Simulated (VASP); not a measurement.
A run of VASP 6.6.1 is set up as follows.

INCAR

```
SYSTEM = Al16N15O
PREC = Accurate
ENCUT = 520
EDIFF = 1E-6
ISMEAR = 0
SIGMA = 0.01
LREAL = Auto
LASPH = .TRUE.
NELM = 150
ALGO = Normal
ISIF = 2
LWAVE = .FALSE.
LCHARG = .FALSE.
ISPIN = 2
MAGMOM = 0 0 0 0 0 0 0 0 0 0.03 0.01 0 0 0.04 0 0 0.05 0 0 0.01 0.03 0.01 0 0.01 0 0 0 0.04 0 0 0.04 0.09
LORBIT = 11
NUPDOWN = 1.0
GGA = PE
NBANDS = 90
```

The input KPOINTS:

```
Automatic mesh
0
Gamma
  1 1 1
  0.25 0.25 0.25
```

POSCAR

```
Al16N15O
1.0
    6.2595139092      0.0000000618      0.0000000000
   -3.1297570081      5.4208980298      0.0000000000
    0.0000000000      0.0000000000     10.0348065900
Al N O
16 15 1
Direct
    0.3342111630      0.1658722006      0.2479953426
    0.1717217184      0.3342704607      0.5024708496
    0.3296207374      0.1647207929      0.7513606631
    0.1651789600      0.3322294847      1.0017888210
    0.3333959424      0.6651921894      0.2489751840
    0.1786814898      0.8383456255      0.4989260698
    0.3287387078      0.6647890305      0.7520394476
    0.1661089882      0.8329992239      0.9980776996
    0.8331916346      0.1647889318      0.2549302183
    0.6565108255      0.3377266150      0.5059349915
    0.8327740725      0.1668579915      0.7539208704
    0.6657645142      0.3314104615      0.9993230650
    0.8393182584      0.6670937831      0.2378996022
    0.6547473470      0.8149479677      0.5080137514
    0.8237239176      0.6624656324      0.7488595801
    0.6655770449      0.8336635505      0.9996261377
    0.3289822824      0.1610229880      0.4357565203
    0.1670756552      0.3305473534      0.1912329555
    0.3306067232      0.1669482276      0.9406198288
    0.1649883523      0.3309434083      0.6928211323
    0.3271283751      0.6657069019      0.4372503789
    0.1724755591      0.8337060552      0.1864975149
    0.3300563975      0.6660932464      0.9413666088
    0.1603950638      0.8286208465      0.6877317887
    0.8273606852      0.1632399583      0.4452740128
    0.6689407816      0.3307094107      0.1899868244
    0.8329844001      0.1681043894      0.9433312754
    0.6644272898      0.3260062715      0.6952170532
    0.6691943185      0.8311234149      0.1909236512
    0.8304329129      0.6667128909      0.9405603292
    0.6634327346      0.8368778661      0.6975494940
    0.8614508449      0.6775683310      0.4229954422
```

Potentials or basis: VASP PAW PBE potentials, release 64 (Al, N, O).

Command:

```bash
$ cat potpaw_PBE.64/Al/POTCAR potpaw_PBE.64/N/POTCAR potpaw_PBE.64/O/POTCAR > POTCAR
$ mpirun -np 1 vasp_std > vasp.out
```

Q: What does it give for the pressure?

A: 0.6 GPa.

Q: Estimate the largest force.

A: 0.229 eV/Å.

Forces in eV/Å, atoms in the order of the input:
```
Al   0.083 -0.089  0.026
Al  -0.030  0.038  0.004
Al   0.112 -0.045 -0.010
Al  -0.110  0.063  0.007
Al   0.139 -0.050  0.002
Al  -0.117  0.033 -0.013
Al   0.104 -0.102  0.001
Al  -0.106  0.063  0.010
Al   0.120 -0.086  0.012
Al  -0.092  0.082  0.017
Al   0.106 -0.023 -0.006
Al  -0.129  0.065  0.005
Al   0.110 -0.019  0.008
Al  -0.012 -0.025 -0.101
Al   0.127 -0.082  0.031
Al  -0.126  0.075  0.028
N    0.005 -0.075  0.077
N   -0.178  0.107 -0.033
N    0.162 -0.090  0.011
N   -0.164  0.068 -0.036
N    0.131 -0.011 -0.119
N   -0.127  0.046 -0.025
N    0.180 -0.082 -0.056
N   -0.158  0.104  0.014
N    0.135 -0.090 -0.011
N   -0.142  0.120  0.036
N    0.160 -0.132 -0.033
N   -0.097  0.034  0.143
N   -0.209  0.088 -0.033
N    0.186 -0.094  0.003
N   -0.105  0.088 -0.033
O    0.044  0.020  0.075
```

Caveat: the k points lie up to 0.58 Å⁻¹ apart; the total moment is fixed, so each spin has its own Fermi level and the state may be an excited one.

The PBE single point behind this (32 atoms in its input) took 13 min (wall time) on one MPI rank of Intel Xeon Platinum 8559C (Emerald Rapids). The host was shared, so the time is rough.
